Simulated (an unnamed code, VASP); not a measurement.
GaAs in VASP and in the unnamed code

INCAR

```
PREC = Accurate
ENCUT = 450
EDIFF = 1E-7
ISMEAR = 0
SIGMA = 0.02
LREAL = False
LASPH = True
NELM = 120
ALGO = Normal
ISIF = 2
LWAVE = False
LCHARG = False
GGA = PS
IBRION = 2
NSW = 60
EDIFFG = -0.002
GGA_COMPAT = False
NELMIN = 4
```

Contents of KPOINTS:

```
regular mesh
0
Gamma
  9 9 9
```

The input POSCAR:

```
GaAs
1.0
    0.0444198923      2.8638987296      2.8638987296
    2.8638987296      0.0444198923      2.8638987296
    2.8638987296      2.8638987296      0.0444198923
Ga As
1 1
Direct
    0.0009930146      0.0009930146      0.0009930146
    0.2490069854      0.2490069854      0.2490069854
```

Input for the unnamed code:

```yaml
crystal:
  lattice:
    - [0.0444198962, 2.8638987323, 2.8638987323]
    - [2.8638987323, 0.0444198962, 2.8638987323]
    - [2.8638987323, 2.8638987323, 0.0444198962]
  atoms:
    - { symbol: Ga, position: [0.0009930147, 0.0009930147, 0.0009930147] }
    - { symbol: As, position: [0.2490069853, 0.2490069853, 0.2490069853] }
basis:
  ecutwfc: 420
kpoints:
  mp_grid: { grid: [9, 9, 9] }
hamiltonian:
  xc: pbesol
  pseudopotentials: { kind: paw }
scf:
  occupations: { method: gaussian, width: 0.02 }
output:
  forces: true
  stress: true
  eigenvalues: true
relax:
  adjacent_minimum: "off"
  f_tol: 0.002
  max_steps: 40
```

Change from the starting cell: strained cell.

Alike in both runs: task relaxation of the atoms; functional PBEsol; k mesh 9 × 9 × 9; occupations gaussian, width 0.02 eV; no spin polarisation.

|  | VASP | unnamed code |
| --- | --- | --- |
| version | VASP 6.6.1 | unnamed code |
| potentials or method | VASP PAW PBE potentials, release 64 (Ga_d, As) | scalar-relativistic, plane waves, PAW |
| plane-wave cutoff (eV) | 450 | 420 |
| valence electrons in the cell | 18 | 28 |

VASP gave:

* gap on the k mesh at the Fermi level, each at its own relaxed structure (eV): 0.27

What did the unnamed code give for the same quantities?

gap on the k mesh at the Fermi level, each at its own relaxed structure (eV): 0.26.

VASP's potentials were made for PBE, not for PBEsol. VASP's potentials hold 18 valence electrons a cell and the unnamed code's 28, so a difference there can come from the potentials and not from the codes. The unnamed code's warnings: stress scf threshold loose.

Noted on VASP's run: the relaxation stopped at its first step, so nothing moved.

Cost of the runs:

- unnamed code: 3.2 s of wall time on 4 threads of an Intel Xeon Platinum 8259CL (Skylake/Cascade Lake), started by `dft run input.yaml --threads 4 --pin off --max-ram 10240MiB --backend cpu --events-out ev --progress --plain --runs-dir out`.

Each run was timed once on a host shared with other jobs, which can slow it. The unnamed code's time covers its whole relaxation, of 2 steps. The unnamed code was a development build.
